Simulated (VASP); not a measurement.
# B17N18 (a cell with a defect): single point with PBE

B17N18 (a cell with a defect):

```
B N
1.0
     7.46503    0.00000    0.00000
    -3.73252    6.46491    0.00000
     0.00000    0.00000    6.49548
B N
17 18
Direct
  0.12370 0.22249 0.23572
  0.22002 0.11005 0.73117
  0.11679 0.55836 0.27415
  0.21501 0.44083 0.75611
  0.12370 0.90112 0.23564
  0.21501 0.77425 0.75620
  0.54569 0.44139 0.63539
  0.54569 0.10432 0.63543
  0.45676 0.56512 0.29189
  0.45675 0.89159 0.29192
  0.54268 0.77136 0.72643
  0.78298 0.21642 0.30753
  0.87986 0.10855 0.73974
  0.78303 0.56653 0.30750
  0.87813 0.43910 0.74897
  0.78590 0.89291 0.22220
  0.87985 0.77138 0.73981
  0.10272 0.21820 0.75373
  0.22696 0.11343 0.21696
  0.10248 0.55126 0.78814
  0.23021 0.44775 0.27385
  0.10272 0.88459 0.75390
  0.23019 0.78238 0.27387
  0.43017 0.21510 0.68149
  0.58026 0.08668 0.39127
  0.43236 0.55035 0.72154
  0.58029 0.49356 0.39119
  0.43236 0.88207 0.72167
  0.56215 0.78107 0.22276
  0.77116 0.21982 0.72283
  0.89350 0.11652 0.22680
  0.77117 0.55141 0.72277
  0.88992 0.44492 0.29825
  0.76830 0.88419 0.72731
  0.89348 0.77687 0.22663
```

- Program: VASP 6.6.1
- Task: single point
- Functional: PBE
- Potentials or basis: VASP PAW PBE potentials, release 64 (B, N)
- Cutoff: 520 eV
- k mesh: 1 × 1 × 1
- Occupations: fermi-dirac, width 0.01 eV
- Spin: no spin polarisation

| Item | Value |
| --- | --- |
| Largest force | 0.023 eV/Å |

Forces on the atoms (eV/Å):
```
B    0.010  0.020 -0.006
B    0.002 -0.002  0.007
B   -0.002 -0.004 -0.001
B    0.002 -0.005  0.008
B    0.019 -0.004 -0.002
B   -0.002  0.003  0.009
B    0.011  0.008 -0.013
B    0.009  0.007 -0.009
B   -0.007 -0.010 -0.005
B   -0.013  0.000 -0.003
B    0.004  0.004  0.006
B   -0.003  0.020 -0.001
B   -0.005 -0.006  0.005
B    0.009 -0.017 -0.005
B   -0.006 -0.006  0.008
B   -0.002  0.001 -0.016
B   -0.006  0.001  0.002
N    0.004  0.003  0.002
N    0.001  0.004 -0.002
N   -0.002  0.000  0.001
N    0.002 -0.008  0.002
N    0.001  0.003 -0.002
N   -0.004  0.008  0.000
N   -0.008 -0.003  0.001
N   -0.006 -0.001  0.015
N    0.005 -0.003 -0.002
N   -0.002 -0.007  0.020
N    0.001  0.005 -0.005
N    0.001 -0.002 -0.009
N   -0.008 -0.002 -0.002
N    0.003  0.002 -0.006
N   -0.008 -0.006  0.001
N   -0.006 -0.005  0.004
N    0.000 -0.003  0.004
N    0.006  0.007 -0.003
```

Levels at points of the mesh, in eV from the Fermi level:
```csv
k point,band 69,band 70,band 71,band 72,band 73,band 74,band 75,band 76
"(0.00, 0.00, 0.00)",-1.62,-1.34,-1.15,-0.30,2.57,3.19,3.36,3.44
```

It took 59 s on 1 thread of Intel Xeon 8481C (shared host), peak memory 0.35 GiB.

Caveat: the k points lie up to 0.97 Å⁻¹ apart, too coarse for converged energies, forces and pressures; the cell carries a net charge on a neutralising background, which shifts energy and pressure; the cell is charged against a uniform background, so pressure and absolute levels hang on convention.
